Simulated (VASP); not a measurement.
# La16HO24 (a cell with a defect) in VASP: further runs, part 2 of 2

VASP 6.6.1. The steps go on from the part before.

## Step 3: Single point, PBE

INCAR

```
PREC = Accurate ; ENCUT = 520
EDIFF = 1E-7 ; ISMEAR = -1
SIGMA = 0.01 ; LREAL = Auto
LASPH = True ; NELM = 100
ALGO = Normal ; ISIF = 2
LWAVE = False ; LCHARG = False
GGA = PE ; NBANDS = 186
NELECT = 320.0
```

KPOINTS

```
Automatic mesh
0
Gamma
  1 1 1
  0.25 0.25 0.25
```

POSCAR

```
La16HO24
1.0
    7.8811453700     -0.0000000600      0.0000000000
   -3.9405726400      6.8252721300      0.0000000000
    0.0000000000      0.0000000000     12.3757188400
La O H
16 24 1
Direct
    0.3242786008      0.1577742248      0.3829729054
    0.1646870147      0.3311151507      0.1271327363
    0.3390875428      0.1637369176      0.8744010865
    0.1738304198      0.3369207801      0.6275720304
    0.3413586171      0.6654253389      0.3769511137
    0.1729305320      0.8393066095      0.1252771673
    0.3414446384      0.6651695250      0.8798209737
    0.1731938412      0.8305028580      0.6247744555
    0.8527575072      0.1573093396      0.3882262568
    0.6731409880      0.3471183266      0.1021927709
    0.8404658087      0.1632557690      0.8748114061
    0.6702840849      0.3323520289      0.6234784500
    0.8427358386      0.6668436018      0.3768036476
    0.6729846776      0.8409069896      0.1267798679
    0.8409711711      0.6669277010      0.8727508389
    0.6667318566      0.8298765137      0.6251663520
    0.3493404144      0.1706314413      0.1790504478
    0.1706385856      0.3310634312      0.3245005847
    0.0043019197      0.0062186532      0.0053233271
    0.3375348629      0.1626119808      0.6754966809
    0.1720997453      0.3342808853      0.8234636817
    0.0070387154     -0.0043582144      0.4911858518
    0.3398720274      0.6652832201      0.1765571785
    0.1703579627      0.8326632114      0.3235717498
   -0.0004211130      0.4957586944      0.0006828694
    0.3394112586      0.6636866537      0.6791312980
    0.1717064369      0.8327892137      0.8236702152
    0.0042155678      0.4951418692      0.4984352085
    0.8277452081      0.1707161308      0.1843881579
    0.6659912112      0.3211816318      0.3281746339
    0.5085727407      0.0035585439     -0.0017895526
    0.8409222411      0.1625363838      0.6737224001
    0.6717984973      0.3337097770      0.8229226222
    0.5013370037     -0.0095308976      0.5017798223
    0.8378914643      0.6626002545      0.1785314476
    0.6744754725      0.8329584421      0.3259511671
    0.5094937360      0.4994637526     -0.0024464842
    0.8404503683      0.6650732695      0.6749096443
    0.6709761053      0.8328059207      0.8222121989
    0.5058589276      0.4924753133      0.4980442009
   -0.3661660748      0.2142112359      0.2771134384
```

Potentials or basis: VASP PAW PBE potentials, release 64 (La, O, H).

Run with:

```bash
> cat potpaw_PBE.64/La/POTCAR potpaw_PBE.64/O/POTCAR potpaw_PBE.64/H/POTCAR > POTCAR
> mpirun -np 1 vasp_std > vasp.out
```

OUTCAR:

```text
PREC = Accurate
   ENCUT = 520
   EDIFF = 1E-7
   ISMEAR = -1
   LREAL = Auto
   LASPH = True
   NELM = 100
   ISIF = 2
   GGA = PE
   NELECT = 320.0

 ion  position               nearest neighbor table
   1  0.324  0.158  0.383-  24 2.34  18 2.35  30 2.43  17 2.53  22 2.55  40 2.69  34 2.77
   2  0.165  0.331  0.127-  23 2.36  29 2.41  18 2.44  17 2.44  19 2.68  25 2.74
   3  0.339  0.164  0.874-  27 2.34  33 2.36  21 2.39  20 2.46  31 2.72  37 2.75  19 2.80  10 3.63

   4  0.174  0.337  0.628-  26 2.32  32 2.34  20 2.38  21 2.42  28 2.75  40 2.78
   5  0.341  0.665  0.377-  36 2.36  18 2.37  24 2.40  23 2.48  34 2.70  40 2.75  28 2.75
   6  0.173  0.839  0.125-  17 2.36  35 2.38  23 2.41  24 2.45  19 2.73  31 2.78  25 2.81
   7  0.341  0.665  0.880-  39 2.36  21 2.36  27 2.41  26 2.48  37 2.70  31 2.74  25 2.77
   8  0.173  0.831  0.625-  20 2.35  38 2.35  26 2.37  27 2.46  34 2.71  28 2.77  22 2.80
   9  0.853  0.157  0.388-  18 2.31  36 2.35  22 2.50  30 2.51  29 2.54  28 2.68  34 2.78
  10  0.673  0.347  0.102-  35 2.35  17 2.41  29 2.48  37 2.52  25 2.56  31 2.68  30 2.80  15 3.58
                             3 3.63
  11  0.840  0.163  0.875-  39 2.35  21 2.35  33 2.40  32 2.49  19 2.72  31 2.73  25 2.75
  12  0.670  0.332  0.623-  38 2.36  20 2.36  32 2.41  33 2.47  40 2.70  28 2.76  34 2.78
  13  0.843  0.667  0.377-  24 2.33  36 2.37  30 2.43  35 2.45  22 2.65  28 2.73  40 2.75
  14  0.673  0.841  0.127-  23 2.36  29 2.36  35 2.43  36 2.47  19 2.72  31 2.74
  15  0.841  0.667  0.873-  27 2.34  33 2.36  39 2.38  38 2.45  37 2.74  25 2.75  10 3.58
  16  0.667  0.830  0.625-  26 2.33  32 2.35  38 2.39  39 2.44  34 2.70  40 2.79
  17  0.349  0.171  0.179-   6 2.36  10 2.41   2 2.44   1 2.53
  18  0.171  0.331  0.325-   9 2.31   1 2.35   5 2.37   2 2.44
  19  0.004  0.006  0.005-   2 2.68  14 2.72  11 2.72   6 2.73   3 2.80
  20  0.338  0.163  0.675-   8 2.35  12 2.36   4 2.38   3 2.46
  21  0.172  0.334  0.823-  11 2.35   7 2.36   3 2.39   4 2.42
  22  0.007  0.996  0.491-   9 2.50   1 2.55  13 2.65   8 2.80
  23  0.340  0.665  0.177-  14 2.36   2 2.36   6 2.41   5 2.48
  24  0.170  0.833  0.324-  13 2.33   1 2.34   5 2.40   6 2.45
  25  1.000  0.496  0.001-  10 2.56   2 2.74  15 2.75  11 2.75   7 2.77   6 2.81
  26  0.339  0.664  0.679-   4 2.32  16 2.33   8 2.37   7 2.48
  27  0.172  0.833  0.824-  15 2.34   3 2.34   7 2.41   8 2.46
  28  0.004  0.495  0.498-   9 2.68  13 2.73   5 2.75   4 2.75  12 2.76   8 2.77
  29  0.828  0.171  0.184-  14 2.36   2 2.41  10 2.48   9 2.54
  30  0.666  0.321  0.328-  41 0.98   1 2.43  13 2.43   9 2.51  10 2.80
  31  0.509  0.004  0.998-  10 2.68   3 2.72  11 2.73   7 2.74  14 2.74   6 2.78
  32  0.841  0.163  0.674-   4 2.34  16 2.35  12 2.41  11 2.49
  33  0.672  0.334  0.823-  15 2.36   3 2.36  11 2.40  12 2.47
  34  0.501  0.990  0.502-  16 2.70   5 2.70   8 2.71   1 2.77  12 2.78   9 2.78
  35  0.838  0.663  0.179-  10 2.35   6 2.38  14 2.43  13 2.45
  36  0.674  0.833  0.326-   9 2.35   5 2.36  13 2.37  14 2.47
  37  0.509  0.499  0.998-  10 2.52   7 2.70  15 2.74   3 2.75
  38  0.840  0.665  0.675-   8 2.35  12 2.36  16 2.39  15 2.45
  39  0.671  0.833  0.822-  11 2.35   7 2.36  15 2.38  16 2.44
  40  0.506  0.492  0.498-   1 2.69  12 2.70  13 2.75   5 2.75   4 2.78  16 2.79
  41  0.634  0.214  0.277-  30 0.98

  LATTYP: Found a hexagonal cell.
 ALAT       =     7.8811453700
 C/A-ratio  =     1.5702944507

  Lattice vectors:

 A1 = (   7.8811453700,  -0.0000000600,   0.0000000000)
 A2 = (  -3.9405726400,   6.8252721300,   0.0000000000)
 A3 = (   0.0000000000,   0.0000000000,  12.3757188400)

Analysis of symmetry for initial positions (statically):
=====================================================================
 Subroutine PRICEL returns:
 Original cell was already a primitive cell.

 Routine SETGRP: Setting up the symmetry group for a
 hexagonal supercell.

 Subroutine GETGRP returns: Found  1 space group operations
 (whereof  1 operations were pure point group operations)
[... 162 lines left out ...]
   ions per type =              16  24   1
   NGX,Y,Z   is equivalent  to a cutoff of  12.66, 12.66, 12.90 a.u.
   NGXF,Y,Z  is equivalent  to a cutoff of  25.31, 25.31, 25.79 a.u.
 SYSTEM =  unknown system
   PREC   = accura    normal or accurate (medium, high low for compatibility)
   ISTART =      0    job   : 0-new  1-cont  2-samecut
   ICHARG =      2    charge: 1-file 2-atom 10-const
   ISPIN  =      1    spin polarized calculation?
   LNONCOLLINEAR =      F non collinear calculations
   LSORBIT =      F    spin-orbit coupling
   LASPH  =      T    aspherical Exc in radial PAW
   ENCUT  =  520.0 eV  38.22 Ry    6.18 a.u.  14.65 14.65 23.01*2*pi/ulx,y,z
   NELM   =    100;   NELMIN=  2; NELMDL= -5     # of ELM steps
   EDIFF  = 0.1E-06   stopping-criterion for ELM
   LREAL  =      T    real-space projection
   EDIFFG = 0.1E-05   stopping-criterion for IOM
   NSW    =      0    number of steps for IOM
   IBRION =     -1    ionic relax: 0-MD 1-quasi-New 2-CG
   NFREE  =      0    steps in history (QN), initial steepest desc. (CG)
   ISIF   =      2    stress and relaxation
   ISYM   =      2    0-nonsym 1-usesym 2-fastsym
   POTIM  = 0.5000    time-step for ionic-motion
   TEBEG  =    0.0;   TEEND  =   0.0 temperature during run
   PSTRESS=    0.0 pullay stress
   NELECT =     320.0000    total number of electrons
   NUPDOWN=      -1.0000    fix difference up-down
   EMIN   =  10.00;   EMAX   =-10.00  energy-range for DOS
   EFERMI =   0.00;   METHOD = LEGACY
   ISMEAR =    -1;   SIGMA  =   0.01  broadening in eV -4-tet -1-fermi 0-gaus
   EFERMI_NEDOS =   21; number of points for ismear=-14 and -15
   IALGO  =     38    algorithm
   IMIX   =      4    mixing-type and parameters
     AMIX     =   0.40;   BMIX     =  1.00
     AMIX_MAG =   1.60;   BMIX_MAG =  1.00
  volume/ion in A,a.u.               =      16.24       109.57
  Fermi-wavevector in a.u.,A,eV,Ry     =   1.282424  2.423430 22.376289  1.644611
  Thomas-Fermi vector in A             =   2.414736
   LORBIT       =      0    0 simple, 1 ext, 2 COOP (PROOUT), +10 PAW based schemes
   GGA     = PE    functional components
   LHFCALC =     F    Hartree Fock is set to
   AEXX    =    0.0000 exact exchange contribution
   IVDW    =     0    specifies the selected vdW correction
   LEPSILON=     F    determine dielectric tensor
   LRPA    =     F    only Hartree local field effects (RPA)
 non-spin polarized calculation
  energy-cutoff  :      520.00
  volume of cell :      665.70
 maximum number of plane-waves:     17910
 NGX is ok and might be reduce to    60

 number of electron     320.0000000 magnetization

 Free energy of the ion-electron system (eV)
  ---------------------------------------------------
  ext. energy  EPLUGINS =         0.00000000
  ---------------------------------------------------
  free energy    TOTEN  =      -345.40394630 eV

  energy without entropy =     -345.40394630  energy(sigma->0) =     -345.40394630

 E-fermi :   5.9893     XC(G=0): -10.3811

 val. band max:        5.7388564381   @ k =   0.2500   0.2500   0.2500
 cond. band min:       9.7226500735   @ k =   0.5000   0.2500   0.2500
 fundamental gap:      3.9837936355
 Fermi energy:         5.9892537418

 k-point     1 :       0.2500    0.2500    0.2500
  band No.  band energies     occupation
      1     -23.9970      2.00000
      2     -23.9383      2.00000
      3     -23.9020      2.00000
      4     -23.8854      2.00000
      5     -23.8633      2.00000
      6     -23.8422      2.00000
[... 1039 lines left out ...]
    171      10.4340      0.00000
    172      10.4619      0.00000
 [bands above 172 left out]

------------------------ aborting loop because EDIFF is reached ----------------------------------------

  FORCE on cell =-STRESS in cart. coord.  units (eV):
  Direction    XX          YY          ZZ          XY          YZ          ZX
  --------------------------------------------------------------------------------------
  -------------------------------------------------------------------------------------
  Total      -11.1090425     -9.1416824     -7.3927157      2.3155154     -0.7932480     -0.4937063
  in kB      -26.7366793    -22.0017371    -17.7924129      5.5728649     -1.9091491     -1.1882272
  external PRESSURE =     -22.1769431 kB  Pullay stress =       0.0000000 kB

 VOLUME and BASIS-vectors are now :
 -----------------------------------------------------------------------------
  energy-cutoff  :      520.00
  volume of cell :      665.70
      direct lattice vectors                 reciprocal lattice vectors
     7.881145370 -0.000000060  0.000000000     0.126885111  0.073257152  0.000000000
    -3.940572640  6.825272130  0.000000000     0.000000001  0.146514305  0.000000000
     0.000000000  0.000000000 12.375718840     0.000000000  0.000000000  0.080803387

 POSITION                                       TOTAL-FORCE (eV/Angst)
 -----------------------------------------------------------------------------------
      1.93397      1.07685      4.73957        -0.095624      0.061561     -0.030903
     -0.00686      2.25995      1.57336         0.125616     -0.077051     -0.004115
      2.02718      1.11755     10.82134        -0.143314      0.077875     -0.012334
      0.04232      2.29958      7.76666         0.129046     -0.073532      0.004092
      0.06814      4.54171      4.66504        -0.122719      0.068453     -0.025594
     -1.94446      5.72850      1.55039         0.139156     -0.084189      0.027880
[... 33 lines left out ...]
      2.04611      3.36128      6.16366        -0.007627      0.007223      0.021136
      4.15122      1.46205      3.42948         0.132887     -0.101606     -0.117425
 -----------------------------------------------------------------------------------
    total drift:                                0.009359      0.001195      0.011216

  FREE ENERGIE OF THE ION-ELECTRON SYSTEM (eV)
  ---------------------------------------------------
  free  energy   TOTEN  =      -345.4039463044 eV

  energy  without entropy=     -345.4039463044  energy(sigma->0) =     -345.40394630
```

Wall time 65 min (1 thread of Intel Xeon Platinum 8259CL at 2.50GHz (Skylake/Cascade Lake), shared host); peak memory 1 GiB.

What came out:

| Quantity | Value |
| --- | --- |
| Free energy | -345.4039 eV |
| Largest force | 0.204 eV/Å |

Forces in eV/Å, atoms in the order of the input:
```
La  -0.096  0.062 -0.031
La   0.126 -0.077 -0.004
La  -0.143  0.078 -0.012
La   0.129 -0.074  0.004
La  -0.123  0.068 -0.026
La   0.139 -0.084  0.028
La  -0.119  0.061 -0.013
La   0.119 -0.072  0.015
La  -0.094  0.044  0.028
La   0.088 -0.057 -0.001
La  -0.131  0.074 -0.010
La   0.132 -0.076  0.005
La  -0.117  0.049 -0.022
La   0.127 -0.069  0.000
La  -0.140  0.078 -0.023
La   0.124 -0.071  0.002
O   -0.136  0.061  0.003
O    0.111 -0.060  0.002
O   -0.005 -0.006 -0.002
O   -0.127  0.082  0.005
O    0.124 -0.080  0.001
O   -0.008  0.015 -0.007
O   -0.139  0.079  0.002
O    0.111 -0.065  0.000
O    0.000 -0.010 -0.006
O   -0.117  0.072 -0.004
O    0.127 -0.073  0.011
O   -0.006  0.010  0.007
O   -0.144  0.085 -0.001
O    0.090  0.043  0.098
O   -0.006  0.000 -0.003
O   -0.125  0.071  0.001
O    0.126 -0.075  0.005
O   -0.005  0.000 -0.001
O   -0.128  0.081  0.000
O    0.111 -0.073  0.002
O    0.005  0.000  0.026
O   -0.132  0.075  0.008
O    0.129 -0.070  0.009
O   -0.008  0.007  0.021
H    0.133 -0.102 -0.117
```

Levels at points of the mesh, in eV from the Fermi level:
```tsv
k point	band 158	band 159	band 160	band 161	band 162	band 163
(0.25, 0.25, 0.25)	-0.32	-0.27	-0.25	3.78	3.86	3.99
```

Caveat: the cell carries a net charge on a neutralising background, which shifts energy and pressure; the cell is charged against a uniform background, so pressure and absolute levels hang on convention; spin-orbit coupling is left out, which moves the levels of the heavy elements.
